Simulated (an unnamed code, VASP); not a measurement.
**Ni: VASP beside the unnamed code**

INCAR

```
PREC = Accurate
ENCUT = 600
EDIFF = 1E-6
ISMEAR = 0
SIGMA = 0.1
LREAL = F
LASPH = T
NELM = 150
ALGO = Fast
ISIF = 3
LWAVE = F
LCHARG = F
ISPIN = 2
MAGMOM = 0.82
LORBIT = 11
LMAXMIX = 4
GGA = PS
IBRION = 2
NSW = 80
EDIFFG = -0.05
```

File KPOINTS:

```
regular mesh
0
Gamma
  10 10 10
```

The input POSCAR:

```
Ni
1.0
    0.0000000000      1.8413208768      1.8413208768
    1.8413208768      0.0000000000      1.8413208768
    1.8413208768      1.8413208768      0.0000000000
Ni
1
Direct
    0.0000000000      0.0000000000      0.0000000000
```

Input for the unnamed code:

```yaml
crystal:
  lattice:
    - [0.0, 1.8413208767, 1.8413208767]
    - [1.8413208767, 0.0, 1.8413208767]
    - [1.8413208767, 1.8413208767, 0.0]
  atoms:
    - { symbol: Ni, position: [0.0, 0.0, 0.0], spin: 0.82 }
basis:
  ecutwfc: 420
kpoints:
  mp_grid: { grid: [10, 10, 10] }
hamiltonian:
  xc: pbesol
scf:
  occupations: { method: gaussian, width: 0.1 }
output:
  forces: true
  stress: true
  eigenvalues: true
  populations: true
magnetization:
  spin_polarized: true
relax:
  adjacent_minimum: "off"
  f_tol: 0.05
  max_steps: 60
  cell: { stress_tol: 0.5 }
```

Alike in both runs: task relaxation of cell and atoms; functional PBEsol; k mesh 10 × 10 × 10; occupations gaussian, width 0.1 eV; collinear spin.

|  | VASP | unnamed code |
| --- | --- | --- |
| version | VASP 6.6.1 | unnamed code |
| potentials or method | VASP PAW PBE potentials, release 64 (Ni), cutoff 600 eV | scalar-relativistic, plane waves, PAW |
| valence electrons in the cell | 10 | 18 |

```tsv
	VASP	unnamed code	unnamed code less VASP
gap on the k mesh at the Fermi level, each at its own relaxed structure (eV)	none	none	-
net moment per atom (μB)	0.71	0.72	+0.016
size of the moment on the site where the two differ most (μB)	0.71	0.76	+0.045
relaxed volume (Å³/atom)	10.40	10.41	+0.005
relaxed cell length with the largest relative difference (Å)	2.450	2.451	+0.0004
```

VASP's potentials were made for PBE, not for PBEsol. Site moments also hang on the region over which each program counts them. A gap of «none» marks a metal or a gap that the smearing closes. VASP's potentials hold 10 valence electrons a cell and the unnamed code's 18, so a difference there can come from the potentials and not from the codes.

Noted on VASP's run: the volume moved by over 15 %.

How long it took:

- unnamed code: 9.9 s of wall time on 1 thread of an Intel Xeon Platinum 8259CL (Skylake/Cascade Lake), started by `dft run input.yaml --threads 1 --pin off --max-ram 2560MiB --backend cpu --events-out ev --progress --plain --runs-dir out`.

Each time is that of a single run on a shared host, so it is rough. The unnamed code's time covers its whole relaxation, of 6 steps. The unnamed code was a development build.
